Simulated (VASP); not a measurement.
# H4C5S3O7 in VASP: a series of runs, part 2 of 2

VASP 6.6.1. Earlier steps stand in the parts before.

## (3) Single point, r2SCAN+D3(BJ)

POSCAR reads:

```
H4C5S3O7
1.0
    9.9159620000      0.0000000000      0.0000000000
    0.0000000000      9.9159620000      0.0000000000
    0.0000000000      0.0000000000      9.9159620000
O C H S
14 10 8 6
Direct
    0.1442724367      0.4647052903      0.6691534316
    0.0945647028      0.6694761436      0.5949800937
    0.5911579734      0.3867098321      0.3617299058
    0.4797719072      0.4912685224      0.1843189798
    0.5675294036      0.9686805980      0.7985609465
    0.6183666295      1.0690642017      0.6016057746
    0.2120318735      0.6515454577      0.2321206959
    0.1686069390      0.8020401853      0.0740119819
    0.7624978797      0.0681426573      0.3478028657
    0.4343703616      0.6778868253      0.9782711955
    1.0350886782      0.5055485287      0.9577991525
    0.0562930757      0.2816166500      0.4508488435
    0.4377588377      0.6318801948      0.5232069264
    0.4063851798      0.3658545686      0.8306001979
    0.1474390483      0.5968760268      0.6785120798
    0.5139995494      0.3956449208      0.2543979091
    0.5417426973      1.0499838543      0.6934475949
    0.1393309091      0.7515660104      0.1804363510
    0.8242770596     -0.0025010181      0.4121234027
    0.5283198947      0.6464929979      0.9240757478
    0.9644046639      0.4888784366      1.0500847018
    0.0856094447      0.2275623888      0.3500820193
    0.4086139096      0.7402811749      0.4907844544
    0.3277342128      0.2849244481      0.8548136832
    0.0846110544      0.4537835058      0.5903915324
    0.2006562752      0.6385966384      0.7688613571
    0.6154521367      0.4780877539      0.3921959362
    0.4881825888      0.2921552140      0.2247588282
    0.6514647797      0.9242572733      0.7746399190
    0.4396446860      1.1007504869      0.7055190409
    0.2909853830      0.6365393494      0.1756864337
    0.0424567984      0.7741255967      0.2397044281
    0.9145859978     -0.1016139433      0.4947275917
    0.6622554625      0.5978744170      0.8540371575
    0.8699912323      0.4542373196      1.1678241607
    0.1533789662      0.1386048071      0.2360033247
    0.3819498300      0.8893842070      0.4431138401
    0.2216930642      0.1755452471      0.8955359046
```

INCAR.step1 reads:

```
SYSTEM = H4C5S3O7
  PREC = Accurate
  ENCUT = 1100
  ISMEAR = -1
  SIGMA = 0.02
  LREAL = Auto
  LASPH = .True.
  NELM = 120
  NBANDS = 109
  GGA = PE
  ALGO = Normal
  EDIFF = 1E-5
  LWAVE = .True.
  LCHARG = .False.
  GGA_COMPAT = .False.
```

INCAR.step2 reads:

```
SYSTEM = H4C5S3O7
  PREC = Accurate
  ENCUT = 1100
  EDIFF = 1E-6
  ISMEAR = -1
  SIGMA = 0.02
  LREAL = Auto
  LASPH = .True.
  NELM = 120
  ALGO = Normal
  ISIF = 2
  LWAVE = .False.
  LCHARG = .False.
  METAGGA = R2SCAN
  LMIXTAU = .True.
  IVDW = 12
  VDW_S6 = 1.0
  VDW_S8 = 0.78981345
  VDW_A1 = 0.49484001
  VDW_A2 = 5.73083694
  NBANDS = 109
  ISTART = 1
  GGA_COMPAT = .False.
```

KPOINTS reads:

```
Automatic mesh
0
Gamma
  1 1 1
  0 0 0
```

Potentials or basis: VASP PAW PBE potentials, release 64 (O_h, C_h, H_h, S).

On the command line:

```sh
cat potpaw_PBE.64/O_h/POTCAR potpaw_PBE.64/C_h/POTCAR potpaw_PBE.64/H_h/POTCAR potpaw_PBE.64/S/POTCAR > POTCAR
cp INCAR.step1 INCAR
mpirun -np 1 vasp_gam > vasp.out
cp INCAR.step2 INCAR
mpirun -np 1 vasp_gam > vasp.out
```

Run time: 18 min. Hardware: 1 thread of Intel Xeon 6975P-C (Granite Rapids), shared host; peak memory 2.3 GiB.

It converged, with:

- Free energy: -285.9352 eV
- Pressure: -0.3 GPa
- Largest force: 4.718 eV/Å
- Band gap on the k mesh: 4.27 eV
- Dispersion energy per atom: -0.024 eV

Forces on the atoms (eV/Å):
```
O   -0.470 -0.350 -0.304
O    0.226 -0.176  0.459
O    0.330  1.516  0.646
O    0.651 -0.517  1.710
O   -0.169 -0.067 -0.340
O   -0.252 -0.014  0.111
O   -0.154 -0.312  0.945
O   -0.380  0.722  0.097
O   -1.741  2.032 -1.809
O   -3.395  1.265  1.652
O   -0.340  0.211  0.553
O   -0.403 -0.088 -1.271
O   -0.190 -0.171  0.096
O    0.938  0.930 -0.472
C    0.046  1.740  0.084
C   -0.750 -0.448 -2.196
C   -0.694  0.769  0.149
C   -0.789 -0.187 -0.544
C    1.850 -2.054  1.720
C    4.018 -1.530 -1.943
C    0.820 -0.252 -1.200
C    1.426 -0.914  0.638
C    0.131  1.297 -0.581
C   -1.379 -1.163  0.772
H    0.468 -0.601  0.275
H   -0.191 -0.622 -0.497
H   -0.133 -0.460 -0.077
H   -0.220 -0.084  0.046
H    0.161 -0.084  0.240
H    1.020 -0.618 -0.088
H   -0.023  0.031 -0.095
H    1.398 -0.299 -0.394
S   -0.054  0.025 -0.006
S   -0.565  0.384  0.163
S   -0.470  0.008  0.721
S   -1.065  0.977  0.707
S   -0.011 -1.169  0.376
S    0.353  0.272 -0.343
```

Stress tensor (GPa, compression positive):
```
-0.17  0.24  0.04
 0.24 -0.25 -0.21
 0.04 -0.21 -0.33
```

Levels at points of the mesh, in eV from the valence-band top:
```
           k point  band 80  band 81  band 82  band 83  band 84  band 85  band 86  band 87  band 88  band 89
(0.00, 0.00, 0.00)    -0.55    -0.50    -0.27    -0.22     0.00     4.27     4.68     4.87     4.92     4.99
```

Caveat: the k points lie up to 0.63 Å⁻¹ apart; the PAW data sets were made with another functional, which shifts forces and pressure a little.

## (4) Single point, r2SCAN+D3(BJ)

POSCAR reads:

```
H4C5S3O7
1.0
    9.9159620000      0.0000000000      0.0000000000
    0.0000000000      9.9159620000      0.0000000000
    0.0000000000      0.0000000000      9.9159620000
O C H S
14 10 8 6
Direct
    0.1505148971      0.4645842733      0.6770397063
    0.1028846218      0.6699198726      0.5917630584
    0.5851071232      0.3907134779      0.3565060052
    0.4804677549      0.4806089414      0.1784597400
    0.5716843207      0.9653828847      0.8020401853
    0.6085440828      1.0711517450      0.6048530642
    0.2120822972      0.6381629942      0.2236595905
    0.1659748192      0.8163101069      0.0868095299
    0.7717657651      0.0757768132      0.3441421014
    0.4236099332      0.6674591936      0.9688116998
    1.0327389314      0.5079789535      0.9563973722
    0.0490320556      0.2804669885      0.4542373196
    0.4388883297      0.6281790914      0.5127490404
    0.4037429752      0.3669235521      0.8419152877
    0.1440102332      0.5971382303      0.6791171648
    0.5233279434      0.3813044060      0.2384640038
    0.5367104069      1.0442456314      0.6975420035
    0.1436976059      0.7542082150      0.1904101690
    0.8277966374     -0.0058289856      0.4052456030
    0.5270593010      0.6428221488      0.9220587977
    0.9688822930      0.4835738580      1.0533017371
    0.0989011454      0.2150976375      0.3673874507
    0.4081903501      0.7370338854      0.4784911439
    0.3302251461      0.2773104617      0.8605115671
    0.1075740306      0.4267866295      0.5943548392
    0.1835121998      0.6267369722      0.7750533937
    0.5841389872      0.4865891983      0.3807194905
    0.5030575954      0.2790954624      0.2078063631
    0.6640001242      0.9322141412      0.8006182355
    0.4314256146      1.0721703048      0.7072132790
    0.2858119061      0.6129107796      0.1654504122
    0.0754339317      0.7807210233      0.2699889330
    0.9173290499     -0.1010088582      0.4947175070
    0.6643329210      0.6041168774      0.8550758867
    0.8773732695      0.4509698605      1.1748935706
    0.1535806612      0.1367996368      0.2449484982
    0.3734685550      0.8853603917      0.4415305343
    0.2182037406      0.1731349918      0.9017783650
```

INCAR.step1 reads:

```
PREC = Accurate
ENCUT = 1100
ISMEAR = -1
SIGMA = 0.02
LREAL = Auto
LASPH = True
NELM = 120
NBANDS = 109
GGA = PE
ALGO = Normal
EDIFF = 1E-5
LWAVE = True
LCHARG = False
GGA_COMPAT = False
```

INCAR.step2 reads:

```
PREC = Accurate
ENCUT = 1100
EDIFF = 1E-6
ISMEAR = -1
SIGMA = 0.02
LREAL = Auto
LASPH = True
NELM = 120
ALGO = Normal
ISIF = 2
LWAVE = False
LCHARG = False
METAGGA = R2SCAN
LMIXTAU = True
IVDW = 12
VDW_S6 = 1.0
VDW_S8 = 0.78981345
VDW_A1 = 0.49484001
VDW_A2 = 5.73083694
NBANDS = 109
ISTART = 1
GGA_COMPAT = False
```

KPOINTS reads:

```
Automatic mesh
0
Gamma
  1 1 1
```

Potentials or basis: VASP PAW PBE potentials, release 64 (O_h, C_h, H_h, S).

On the command line:

```sh
cat potpaw_PBE.64/O_h/POTCAR potpaw_PBE.64/C_h/POTCAR potpaw_PBE.64/H_h/POTCAR potpaw_PBE.64/S/POTCAR > POTCAR
cp INCAR.step1 INCAR
mpirun -np 1 vasp_gam > vasp.out
cp INCAR.step2 INCAR
mpirun -np 1 vasp_gam > vasp.out
```

OUTCAR:

```text
PREC = Accurate
   ENCUT = 1100
   EDIFF = 1E-6
   ISMEAR = -1
   LREAL = Auto
   LASPH = True
   NELM = 120
   ISIF = 2
   METAGGA = R2SCAN
   IVDW = 12
   ISTART = 1
 IVDW          = 12

 ion  position               nearest neighbor table
   1  0.151  0.465  0.677-  25 1.00  15 1.32
   2  0.103  0.670  0.592-  15 1.20
   3  0.585  0.391  0.357-  27 0.98  16 1.32
   4  0.480  0.481  0.178-  16 1.23
   5  0.572  0.965  0.802-  29 0.97  17 1.34
   6  0.609  0.071  0.605-  17 1.19
   7  0.212  0.638  0.224-  31 0.96  18 1.38
   8  0.166  0.816  0.087-  18 1.22
   9  0.772  0.076  0.344-  19 1.15
  10  0.424  0.667  0.969-  20 1.15
  11  0.033  0.508  0.956-  21 1.18
  12  0.049  0.280  0.454-  22 1.19
  13  0.439  0.628  0.513-  23 1.17
  14  0.404  0.367  0.842-  24 1.16
  15  0.144  0.597  0.679-  26 1.07   2 1.20   1 1.32
  16  0.523  0.381  0.238-  28 1.08   4 1.23   3 1.32
  17  0.537  0.044  0.698-  30 1.08   6 1.19   5 1.34
[... 7 lines left out ...]
  25  0.108  0.427  0.594-   1 1.00
  26  0.184  0.627  0.775-  15 1.07
  27  0.584  0.487  0.381-   3 0.98
  28  0.503  0.279  0.208-  16 1.08
  29  0.664  0.932  0.801-   5 0.97
  30  0.431  0.072  0.707-  17 1.08
  31  0.286  0.613  0.165-   7 0.96
  32  0.075  0.781  0.270-  18 1.07
  33  0.917  0.899  0.495-  19 1.57
  34  0.664  0.604  0.855-  20 1.56
  35  0.877  0.451  0.175-  21 1.54
  36  0.154  0.137  0.245-  22 1.54
  37  0.373  0.885  0.442-  23 1.55
  38  0.218  0.173  0.902-  24 1.57

  LATTYP: Found a simple cubic cell.
 ALAT       =     9.9159620000

  Lattice vectors:

 A1 = (   9.9159620000,   0.0000000000,   0.0000000000)
 A2 = (   0.0000000000,   9.9159620000,   0.0000000000)
 A3 = (   0.0000000000,   0.0000000000,   9.9159620000)

Analysis of symmetry for initial positions (statically):
[... 193 lines left out ...]
     AMIX_MAG =   1.60;   BMIX_MAG =  1.00
  volume/ion in A,a.u.               =      25.66       173.15
  Fermi-wavevector in a.u.,A,eV,Ry     =   0.910982  1.721506 11.291311  0.829888
  Thomas-Fermi vector in A             =   2.035208
   LORBIT       =      0    0 simple, 1 ext, 2 COOP (PROOUT), +10 PAW based schemes
   METAGGA = R2SCAN    functional components
   LHFCALC =     F    Hartree Fock is set to
   AEXX    =    0.0000 exact exchange contribution
   IVDW    =    12    specifies the selected vdW correction
   LEPSILON=     F    determine dielectric tensor
   LRPA    =     F    only Hartree local field effects (RPA)
 non-spin polarized calculation
  energy-cutoff  :     1100.00
  volume of cell :      975.00
 maximum number of plane-waves:     40363
 NGX is ok and might be reduce to   108
   NGX = 53   NGY = 53   NGZ = 53

 number of electron     167.9999997 magnetization

 Free energy of the ion-electron system (eV)
  ---------------------------------------------------
  ext. energy  EPLUGINS =         0.00000000
  ---------------------------------------------------
  free energy    TOTEN  =      -285.33161606 eV

  energy without entropy =     -285.33161606  energy(sigma->0) =     -285.33161606

 E-fermi :  -3.1048     XC(G=0):  -5.5205

 val. band max:       -3.6323392493   @ k =   0.0000   0.0000   0.0000
 cond. band min:       0.8712586625   @ k =   0.0000   0.0000   0.0000
 fundamental gap:      4.5035979118
 Fermi energy:        -3.1047650959

 k-point     1 :       0.0000    0.0000    0.0000
  band No.  band energies     occupation
      1     -26.7546      2.00000
      2     -26.7228      2.00000
      3     -26.6953      2.00000
      4     -26.6772      2.00000
      5     -26.6519      2.00000
      6     -26.5596      2.00000
[... 88 lines left out ...]
     95       1.7076      0.00000
     96       1.8149      0.00000
 [bands above 96 left out]

------------------------ aborting loop because EDIFF is reached ----------------------------------------

 Edisp (eV)   -0.90722

 E8    (eV) :    -0.1875

  FORCE on cell =-STRESS in cart. coord.  units (eV):
  Direction    XX          YY          ZZ          XY          YZ          ZX
  --------------------------------------------------------------------------------------
  -------------------------------------------------------------------------------------
  Total      -4.16302    -6.37742    -3.01883     1.77737     1.48760     0.20361
  in kB      -6.84092   -10.47975    -4.96072     2.92068     2.44452     0.33458
  external pressure =       -7.43 kB  Pullay stress =        0.00 kB

 VOLUME and BASIS-vectors are now :
 -----------------------------------------------------------------------------
  energy-cutoff  :     1100.00
  volume of cell :      975.00
      direct lattice vectors                 reciprocal lattice vectors
     9.915962000  0.000000000  0.000000000     0.100847502  0.000000000  0.000000000
     0.000000000  9.915962000  0.000000000     0.000000000  0.100847502  0.000000000
     0.000000000  0.000000000  9.915962000     0.000000000  0.000000000  0.100847502

 POSITION                                       TOTAL-FORCE (eV/Angst)
 -----------------------------------------------------------------------------------
      1.49250      4.60680      6.71350        -0.668427     -1.434810     -1.165126
      1.02020      6.64290      5.86790        -0.214763      0.146297     -0.330368
      5.80190      3.87430      3.53510         0.256512     -0.008107      0.103208
      4.76430      4.76570      1.76960         0.475175     -1.199921      0.321739
      5.66880      9.57270      7.95300        -0.444946     -0.050779      0.658900
      6.03430      0.70554      5.99770         0.215436      0.399662     -0.343393
[... 30 lines left out ...]
      3.70330      8.77920      4.37820        -0.000420     -0.439493     -0.092051
      2.16370      1.71680      8.94200         0.787760      0.182361     -0.538845
 -----------------------------------------------------------------------------------
    total drift:                               -0.009634      0.012339     -0.011043

  FREE ENERGIE OF THE ION-ELECTRON SYSTEM (eV)
  ---------------------------------------------------
  free  energy   TOTEN  =      -286.2388314341 eV

  energy  without entropy=     -286.2388314341  energy(sigma->0) =     -286.23883143
```

Run time: 20 min. Hardware: 1 thread of Intel Xeon 6975P-C (Granite Rapids), shared host; peak memory 2.3 GiB.

Results:

```
Free energy                : -286.2388 eV
Pressure                   : -0.7 GPa
Largest force              : 3.393 eV/Å
Band gap on the k mesh     : 4.50 eV
Dispersion energy per atom : -0.024 eV
```

Forces on the atoms (eV/Å):
```
O   -0.668 -1.435 -1.165
O   -0.215  0.146 -0.330
O    0.257 -0.008  0.103
O    0.475 -1.200  0.322
O   -0.445 -0.051  0.659
O    0.215  0.400 -0.343
O   -1.223  0.669  0.886
O   -0.709 -0.369  1.351
O   -0.389 -0.111 -0.434
O   -0.251  0.242  0.089
O   -0.733 -0.324  1.493
O    1.093 -1.272 -1.294
O   -0.323  0.845 -0.519
O   -0.106 -0.949 -0.243
C    0.071  0.006 -0.082
C   -1.181  2.204 -0.119
C    0.781 -0.907  0.082
C    2.529 -0.815 -2.111
C    0.877  0.105  0.902
C    0.498 -0.387 -0.378
C    0.763  0.380 -1.755
C   -1.333  1.592  1.411
C    0.284 -0.455  0.507
C   -0.733  0.788  0.758
H    0.501  0.498  0.707
H    0.366  0.770  0.784
H    0.008 -0.365 -0.015
H    0.308 -0.633 -0.169
H   -0.139  0.333 -0.527
H   -0.343  0.197  0.152
H    0.104  0.375 -0.621
H   -0.592  0.092  0.494
S   -0.501  0.024 -0.490
S   -0.238  0.242  0.193
S   -0.043 -0.079  0.362
S    0.247 -0.293 -0.026
S    0.000 -0.439 -0.092
S    0.788  0.182 -0.539
```

Stress tensor (GPa, compression positive):
```
-0.68  0.29  0.03
 0.29 -1.05  0.24
 0.03  0.24 -0.50
```

Levels at points of the mesh, in eV from the valence-band top:
| k point | band 81 | band 82 | band 83 | band 84 | band 85 | band 86 | band 87 | band 88 |
| --- | --- | --- | --- | --- | --- | --- | --- | --- |
| (0.00, 0.00, 0.00) | -0.48 | -0.24 | -0.15 | 0.00 | 4.50 | 4.71 | 4.87 | 4.95 |

Caveat: the k points lie up to 0.63 Å⁻¹ apart; the PAW data sets were made with another functional, which shifts forces and pressure a little.

## (5) Overview

```csv
cell,gap on the mesh (eV),pressure (GPa),largest force (eV/Å)
"as given, atomic positions A",4.23,-0.3,3.72
"as given, atomic positions B",4.27,-0.3,4.72
"as given, atomic positions C",4.50,-0.7,3.39
```

Alike in all rows: task single point; level r2SCAN+D3(BJ); potentials or basis VASP PAW PBE potentials, release 64 (O_h, C_h, H_h, S); no spin polarisation; k mesh 1 × 1 × 1; cutoff (eV) 1100; smearing fermi-dirac 0.02 eV.

Caveats: all runs use coarse meshes; the PAW data sets were made with another functional, which shifts forces and pressure a little; the atoms stand as in a frame of molecular dynamics (at least some runs).

Absolute energies hang on the potentials; compare differences alone.
